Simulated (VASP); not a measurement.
A run of VASP 6.6.1 is set up as follows.

The input INCAR:

```
ALGO = Normal
EDIFF = 1E-6
ENCUT = 520
GGA = PE
ISIF = 2
ISMEAR = 0
LASPH = True
LCHARG = False
LREAL = False
LWAVE = False
NBANDS = 44
NELM = 60
PREC = Accurate
SIGMA = 0.02
```

KPOINTS

```
k-points
0
Gamma
  12 12 2
```

POSCAR

```
Hf2ZrS6
1.0
    3.6626727076      0.0000000000      0.0000000000
   -1.8313363538      3.1719676105      0.0000000000
    0.0000000000      0.0000000000     20.4211908368
Zr Hf S
1 2 6
Direct
    0.0000000000      0.0000000000      0.5000000000
    0.0000000000      0.0000000000      0.8328729404
    0.0000000000      0.0000000000      0.1671270596
    0.6666666667      0.3333333333      0.0965333079
    0.6666666667      0.3333333333      0.4285711946
    0.6666666667      0.3333333333      0.7622795202
    0.3333333333      0.6666666667      0.9034666921
    0.3333333333      0.6666666667      0.2377204798
    0.3333333333      0.6666666667      0.5714288054
```

Potentials or basis: VASP PAW PBE potentials, release 64 (Zr_sv, Hf_pv, S).

Command:

```sh
$ cat potpaw_PBE.64/Zr_sv/POTCAR potpaw_PBE.64/Hf_pv/POTCAR potpaw_PBE.64/S/POTCAR > POTCAR
$ mpirun -np 1 vasp_std > vasp.out
```

**Question.** Estimate the pressure.

**Answer.** -0.3 GPa.

**Question.** Predict the largest force.

**Answer.** 0.066 eV/Å.

Stress tensor (GPa, compression positive):
```
-0.37  0.00  0.00
 0.00 -0.37  0.00
 0.00  0.00 -0.27
```

Caveat: this functional lacks dispersion, which binds layers or chains, so the pressure and a relaxed spacing across them are unreliable.

Timing: the PBE single point behind this (9 atoms in its input) took 7.7 min of wall time on one MPI rank of Intel Xeon Platinum 8259CL (Skylake/Cascade Lake). The host was shared with other jobs.
